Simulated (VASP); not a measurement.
# CoSi: single point with r2SCAN

Crystal: CoSi.

```
Co Si
1.0
     4.43800    0.00000    0.00000
     0.00000    4.43800    0.00000
     0.00000    0.00000    4.43800
Co Si
4 4
Direct
  0.14000 0.14000 0.14000
  0.36000 0.86000 0.64000
  0.64000 0.36000 0.86000
  0.86000 0.64000 0.36000
  0.84300 0.84300 0.84300
  0.65700 0.15700 0.34300
  0.34300 0.65700 0.15700
  0.15700 0.34300 0.65700
```

* Program: VASP 6.6.1
* Task: single point
* Functional: r2SCAN
* Potentials or basis: VASP PAW PBE potentials, release 64 (Co, Si)
* Cutoff: 660 eV
* k mesh: 7 × 7 × 7
* Occupations: fermi-dirac, width 0.05 eV
* Spin: collinear spin, ferromagnetic start
* Starting moments: [3.0, 3.0, 3.0, 3.0, 0.0, 0.0, 0.0, 0.0] μB

* Pressure: -7.6 GPa
* Largest force: 0.240 eV/Å
* Band gap on the k mesh: zero (filled and empty bands touch)
* Net moment: 0.00 μB per cell
* Valence electrons inside the program's atomic spheres: Co 8.67; Si 1.60

Forces in eV/Å, atoms in the order of the input:
```
Co   0.139  0.139  0.139
Co  -0.139 -0.139  0.139
Co   0.139 -0.139 -0.139
Co  -0.139  0.139 -0.139
Si  -0.024 -0.024 -0.024
Si   0.024  0.024 -0.024
Si  -0.024  0.024  0.024
Si   0.024 -0.024  0.024
```

Levels at points of the mesh, in eV from the Fermi level:
Spin up:
| k point | band 24 | band 25 | band 26 | band 27 | band 28 | band 29 |
| --- | --- | --- | --- | --- | --- | --- |
| (0.00, 0.00, 0.00) | -0.87 | -0.05 | -0.05 | -0.05 | 2.62 | 2.62 |
Spin down:
| k point | band 22 | band 23 | band 24 | band 25 | band 26 | band 27 | band 28 | band 29 | band 30 | band 31 |
| --- | --- | --- | --- | --- | --- | --- | --- | --- | --- | --- |
| (0.00, 0.00, 0.00) | -1.01 | -0.87 | -0.87 | -0.05 | -0.05 | -0.05 | 2.62 | 2.62 | 2.62 | 3.02 |

Run time: 18 min on 1 thread of Oxide Virtual Turin-like Processor, on a shared host, peak memory 0.38 GiB.

Caveat: the cell stands under tension; the moments typed at the start vanished in this run; the PAW data sets were made with another functional, which shifts forces and pressure a little.
